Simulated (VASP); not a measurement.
# In3GaAs4 (Cm) in VASP: single point with PBE

Aim: the single point of In3GaAs4 with PBE.

All numbers are computed with VASP 6.6.1; they aren't measurements. Logs are shortened: lines on timing, memory, paths and dates and some standing lists are left out, and cuts for length are marked.

### Step 1. The cell of the first run

It takes space group Cm (No. 8, monoclinic). Conventional cell: a = 14.249 Å, b = 4.297 Å, c = 7.447 Å, α = 90.00°, β = 99.98°, γ = 90.00°. Within 3.3 Å of Ga (site symmetry m) lie 4 As at 2.50 to 2.56 Å. Within 3.5 Å of In (site symmetry m) lie 4 As at 2.67 to 2.71 Å. In (site symmetry m) has 4 As at 2.65 to 2.68 Å within 3.5 Å. Within 3.5 Å of In (site symmetry m) lie 4 As at 2.65 to 2.68 Å. Within 3.4 Å of As (site symmetry m) lie 2 Ga at 2.56 Å and 2 In at 2.68 to 2.71 Å. Within 3.3 Å of As (site symmetry m) lie 1 Ga at 2.52 Å and 3 In at 2.68 Å. As (site symmetry m) has 1 Ga at 2.50 Å and 3 In at 2.66 Å within 3.3 Å. As (site symmetry m) has 4 In at 2.65 to 2.67 Å within 3.5 Å.

### Step 2. Single point, PBE

Input file INCAR:

```
PREC = Accurate
ENCUT = 520
EDIFF = 1E-6
ISMEAR = -1
SIGMA = 0.02
LREAL = False
LASPH = True
NELM = 60
ALGO = Normal
ISIF = 2
LWAVE = False
LCHARG = False
GGA = PE
NBANDS = 46
```

Input file KPOINTS:

```
regular mesh
0
Gamma
  6 6 4
```

Input file POSCAR:

```
In3GaAs4
1.0
    7.1242589597     -2.1487103168      0.0023816401
    7.1242589597      2.1487103168      0.0023816401
   -1.2928702490      0.0000000000      7.3339960507
Ga In As
1 3 4
Direct
    0.0002596498      0.0002596498     -0.0007249452
    0.4999582929      0.4999582929      0.4999296812
    0.2520615979      0.2520615979      0.7555627859
    0.7473951898      0.7473951898      0.2443464407
    0.5565793887      0.5565793887      0.1712663256
    0.0614256887      0.0614256887      0.7019321981
    0.8223660340      0.8223660340      0.9412311034
    0.3099541581      0.3099541581      0.4364564103
```

Potentials or basis: VASP PAW PBE potentials, release 64 (Ga_d, In_d, As).

On the command line:

```
> cat potpaw_PBE.64/Ga_d/POTCAR potpaw_PBE.64/In_d/POTCAR potpaw_PBE.64/As/POTCAR > POTCAR
> mpirun -np 1 vasp_std > vasp.out
```

OUTCAR:

```text
PREC = Accurate
   ENCUT = 520
   EDIFF = 1E-6
   ISMEAR = -1
   LREAL = False
   LASPH = True
   NELM = 60
   ISIF = 2
   GGA = PE

 ion  position               nearest neighbor table
   1  0.000  0.000  0.999-   7 2.50   6 2.52   5 2.56   5 2.56
   2  0.500  0.500  0.500-   8 2.67   6 2.68   6 2.68   5 2.71
   3  0.252  0.252  0.756-   8 2.65   7 2.66   7 2.66   6 2.68
   4  0.747  0.747  0.244-   8 2.65   8 2.65   7 2.66   5 2.68
   5  0.557  0.557  0.171-   1 2.56   1 2.56   4 2.68   2 2.71
   6  0.061  0.061  0.702-   1 2.52   3 2.68   2 2.68   2 2.68
   7  0.822  0.822  0.941-   1 2.50   3 2.66   3 2.66   4 2.66
   8  0.310  0.310  0.436-   3 2.65   4 2.65   4 2.65   2 2.67

  LATTYP: Found a base centered monoclinic cell.
 ALAT       =    14.2485187156
 B/A-ratio  =     0.3016047295
 C/A-ratio  =     0.5226564872
 COS(beta)  =    -0.1732784250

  Lattice vectors:

 A1 = (   7.1242589597,  -2.1487103168,   0.0023816401)
 A2 = (   7.1242589597,   2.1487103168,   0.0023816401)
 A3 = (  -1.2928702490,   0.0000000000,   7.3339960507)

Analysis of symmetry for initial positions (statically):
=====================================================================
 Subroutine PRICEL returns:
 Original cell was already a primitive cell.

 Routine SETGRP: Setting up the symmetry group for a
 base centered monoclinic supercell.

 Subroutine GETGRP returns: Found  2 space group operations
 (whereof  2 operations were pure point group operations)
 out of a pool of  4 trial point group operations.

The static configuration has the point symmetry C_1h.

Analysis of symmetry for dynamics (positions and initial velocities):
=====================================================================
 Subroutine PRICEL returns:
 Original cell was already a primitive cell.

 Routine SETGRP: Setting up the symmetry group for a
 base centered monoclinic supercell.

 Subroutine GETGRP returns: Found  2 space group operations
 (whereof  2 operations were pure point group operations)
 out of a pool of  4 trial point group operations.

The dynamic configuration has the point symmetry C_1h.

 Subroutine INISYM returns: Found  2 space group operations
 (whereof  2 operations are pure point group operations),
 and found     1 'primitive' translations

----------------------------------------------------------------------------------------

                                     Primitive cell
[... 102 lines left out ...]
   NELM   =     60;   NELMIN=  2; NELMDL= -5     # of ELM steps
   EDIFF  = 0.1E-05   stopping-criterion for ELM
   LREAL  =      F    real-space projection
   EDIFFG = 0.1E-04   stopping-criterion for IOM
   NSW    =      0    number of steps for IOM
   IBRION =     -1    ionic relax: 0-MD 1-quasi-New 2-CG
   NFREE  =      0    steps in history (QN), initial steepest desc. (CG)
   ISIF   =      2    stress and relaxation
   ISYM   =      2    0-nonsym 1-usesym 2-fastsym
   POTIM  = 0.5000    time-step for ionic-motion
   TEBEG  =    0.0;   TEEND  =   0.0 temperature during run
   PSTRESS=    0.0 pullay stress
   NELECT =      72.0000    total number of electrons
   NUPDOWN=      -1.0000    fix difference up-down
   EMIN   =  10.00;   EMAX   =-10.00  energy-range for DOS
   EFERMI =   0.00;   METHOD = LEGACY
   ISMEAR =    -1;   SIGMA  =   0.02  broadening in eV -4-tet -1-fermi 0-gaus
   EFERMI_NEDOS =   21; number of points for ismear=-14 and -15
   IALGO  =     38    algorithm
   IMIX   =      4    mixing-type and parameters
     AMIX     =   0.40;   BMIX     =  1.00
     AMIX_MAG =   1.60;   BMIX_MAG =  1.00
  volume/ion in A,a.u.               =      28.07       189.42
  Fermi-wavevector in a.u.,A,eV,Ry     =   1.120507  2.117450 17.082589  1.255535
  Thomas-Fermi vector in A             =   2.257153
   LORBIT       =      0    0 simple, 1 ext, 2 COOP (PROOUT), +10 PAW based schemes
   GGA     = PE    functional components
   LHFCALC =     F    Hartree Fock is set to
   AEXX    =    0.0000 exact exchange contribution
   IVDW    =     0    specifies the selected vdW correction
   LEPSILON=     F    determine dielectric tensor
   LRPA    =     F    only Hartree local field effects (RPA)
 non-spin polarized calculation
  energy-cutoff  :      520.00
  volume of cell :      224.55
 maximum number of plane-waves:      6066
   NGX = 27   NGY = 27   NGZ = 27

 number of electron      71.9999989 magnetization

 Free energy of the ion-electron system (eV)
  ---------------------------------------------------
  ext. energy  EPLUGINS =         0.00000000
  ---------------------------------------------------
  free energy    TOTEN  =       -31.31241097 eV

  energy without entropy =      -31.31191945  energy(sigma->0) =      -31.31216521

 E-fermi :   3.8129     XC(G=0):  -8.9347

 val. band max:        3.7930781619   @ k =   0.0000   0.0000   0.0000
 cond. band min:       3.8221903207   @ k =   0.0000   0.0000   0.0000
 fundamental gap:      0.0291121588
 Fermi energy:         3.8129437696

 k-point     1 :       0.0000    0.0000    0.0000
  band No.  band energies     occupation
      1     -10.9617      2.00000
      2     -10.9559      2.00000
      3     -10.9210      2.00000
      4     -10.8925      2.00000
      5     -10.8761      2.00000
      6     -10.6152      2.00000
[... 1165 lines left out ...]
     45       8.7430      0.00000
     46       9.2121      0.00000

 [... further k-points ...]
[... 5 lines left out ...]
  --------------------------------------------------------------------------------------
  -------------------------------------------------------------------------------------
  Total        0.1179287      0.1081590      0.1107864      0.0000000      0.0000000      0.0011345
  in kB        0.8414265      0.7717198      0.7904661      0.0000000      0.0000000      0.0080944
  external PRESSURE =       0.8012041 kB  Pullay stress =       0.0000000 kB

 VOLUME and BASIS-vectors are now :
 -----------------------------------------------------------------------------
  energy-cutoff  :      520.00
  volume of cell :      224.55
      direct lattice vectors                 reciprocal lattice vectors
     7.124258960 -2.148710317  0.002381640     0.070178602 -0.232697724  0.012371404
     7.124258960  2.148710317  0.002381640     0.070178602  0.232697724  0.012371404
    -1.292870249  0.000000000  7.333996051    -0.000045580  0.000000000  0.136343279

 POSITION                                       TOTAL-FORCE (eV/Angst)
 -----------------------------------------------------------------------------------
     -1.28823      0.00000      7.32868        -0.001408      0.000000      0.001065
      6.47732      0.00000      3.66886         0.001240      0.000000     -0.000303
      2.61466      0.00000      5.54250         0.000237      0.000000      0.000771
     10.33337      0.00000      1.79560         0.000410      0.000000     -0.000061
      7.70901      0.00000      1.25872         0.003124      0.000000      0.005009
     -0.03228      0.00000      5.14826         0.003598      0.000000     -0.005513
     10.50061      0.00000      6.90690        -0.007024      0.000000     -0.000866
      3.85211      0.00000      3.20245        -0.000176      0.000000     -0.000103
 -----------------------------------------------------------------------------------
    total drift:                               -0.000372     -0.000000     -0.000490

  FREE ENERGIE OF THE ION-ELECTRON SYSTEM (eV)
  ---------------------------------------------------
  free  energy   TOTEN  =       -31.3124109705 eV

  energy  without entropy=      -31.3119194499  energy(sigma->0) =      -31.31216521
```

OSZICAR:

```text
N       E                     dE             d eps       ncg     rms          rms(c)
DAV:   1     0.678839349194E+03    0.67884E+03   -0.32145E+04  4512   0.182E+03
DAV:   2     0.719689317928E+02   -0.60687E+03   -0.58956E+03  4400   0.487E+02
DAV:   3    -0.260128330326E+02   -0.97982E+02   -0.95470E+02  5070   0.192E+02
DAV:   4    -0.320314612803E+02   -0.60186E+01   -0.59869E+01  5396   0.465E+01
DAV:   5    -0.322348401823E+02   -0.20338E+00   -0.20328E+00  5770   0.917E+00    0.850E+00
DAV:   6    -0.313673285787E+02    0.86751E+00   -0.16464E+00  6050   0.126E+01    0.438E+00
DAV:   7    -0.313095529287E+02    0.57776E-01   -0.83554E-01  6424   0.418E+00    0.124E+00
DAV:   8    -0.313101569424E+02   -0.60401E-03   -0.10654E-01  5786   0.290E+00    0.636E-01
DAV:   9    -0.313111436967E+02   -0.98675E-03   -0.12702E-02  5898   0.128E+00    0.313E-01
DAV:  10    -0.313121702094E+02   -0.10265E-02   -0.25909E-03  5568   0.323E-01    0.105E-01
DAV:  11    -0.313124057906E+02   -0.23558E-03   -0.53073E-04  6020   0.150E-01    0.340E-02
DAV:  12    -0.313124061697E+02   -0.37913E-06   -0.49841E-05  5660   0.485E-02    0.150E-02
DAV:  13    -0.313124106838E+02   -0.45141E-05   -0.13680E-05  4304   0.159E-02    0.696E-03
DAV:  14    -0.313124109705E+02   -0.28672E-06   -0.96242E-07  3524   0.809E-03
   1 F= -.31312411E+02 E0= -.31312165E+02  d E =-.491521E-03
```

stdout:

```text
POSCAR found type information on POSCAR GaInAs
 POSCAR found :  3 types and       8 ions
 scaLAPACK will be used
 LDA part: xc-table for (Slater+PW92), standard interpolation
 POSCAR, INCAR and KPOINTS ok, starting setup
 FFT: planning ... GRIDC
 FFT: planning ... GRID_SOFT
 FFT: planning ... GRID
 WAVECAR not read
 entering main loop
```

Wall time 20 min (1 thread of Intel Xeon 8259CL, shared host); peak memory 0.73 GiB.

Results:

- Free energy: -31.3124 eV
- Pressure: 0.1 GPa
- Largest force: 0.007 eV/Å
- Band gap on the k mesh: 0.03 eV

Forces on the atoms (eV/Å):
```
Ga  -0.001  0.000  0.001
In   0.001  0.000  0.000
In   0.000  0.000  0.001
In   0.000  0.000  0.000
As   0.003  0.000  0.005
As   0.004  0.000 -0.006
As  -0.007  0.000 -0.001
As   0.000  0.000  0.000
```

Levels at points of the mesh, in eV from the valence-band top:
| k point | band 34 | band 35 | band 36 | band 37 | band 38 | band 39 |
| --- | --- | --- | --- | --- | --- | --- |
| (0.00, 0.00, 0.00) | -0.49 | -0.04 | 0.00 | 0.03 | 0.83 | 2.03 |
| (0.50, 0.00, 0.00) | -2.10 | -1.43 | -1.34 | 2.58 | 2.75 | 2.82 |
| (0.50, 0.50, 0.00) | -0.55 | -0.45 | -0.42 | 0.65 | 0.95 | 1.40 |
| (0.00, 0.00, 0.50) | -0.91 | -0.88 | -0.78 | 1.67 | 2.17 | 2.30 |
| (0.50, 0.00, 0.50) | -1.55 | -0.94 | -0.91 | 0.79 | 1.62 | 1.89 |
| (0.50, 0.50, 0.50) | -1.47 | -0.64 | -0.46 | 1.49 | 2.05 | 2.23 |

Caveat: semilocal functionals underestimate gaps, and a narrow one can read as zero; spin-orbit coupling is left out, which moves the levels of the heavy elements.
